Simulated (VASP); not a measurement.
Crystal: Cr.

```
Cr
1.0
     2.07633    0.00000    0.00000
    -1.03817    1.79816    0.00000
     0.00000    0.00000    3.32254
Cr
2
Direct
  0.33333 0.66667 0.25000
  0.66667 0.33333 0.75000
```

This cell differs from its parent crystal: volume scaled by 0.52.

Base run:

- Program: VASP 6.6.1
- Functional: PBE
- Potentials or basis: VASP PAW PBE potentials, release 64 (Cr_pv)
- Cutoff: 520 eV
- k mesh: 17 × 17 × 9
- Occupations: fermi-dirac, width 0.1 eV
- Spin: no spin polarisation

Its results: band gap on the k mesh zero (band 12 reaches 24.15 eV, above the bottom of band 13 at 20.80 eV); pressure 551.9 GPa.

Question: The run is repeated on the same cell with these changes: potentials or basis from VASP PAW PBE potentials, release 64 (Cr_pv) to VASP PAW PBE potentials, release 64 (Cr_sv); cutoff from 520 eV to 600 eV; further incar settings from ALGO = Normal; EDIFF = 1e-07; NBANDS = 19 to ALGO = Normal; EDIFF = 1e-06; NBANDS = 21; valence electrons from 24 to 28. What comes out?

Answer: Band gap on the k mesh zero (band 14 reaches 29.43 eV, above the bottom of band 15 at 26.11 eV); pressure 523.1 GPa.

Caveats: the run has no spin polarisation.

Time and hardware: of two timed runs behind this (PBE single point; inputs of 2 atoms), the shorter needed 18 s of wall time and the longer 41 s, on one MPI rank of Intel Xeon 6975P-C (Granite Rapids) or Intel Xeon Platinum 8375C (Ice Lake). Launch command: `mpirun -np 1 vasp_std > vasp.out`. The hosts were shared with other jobs, which can slow a run.
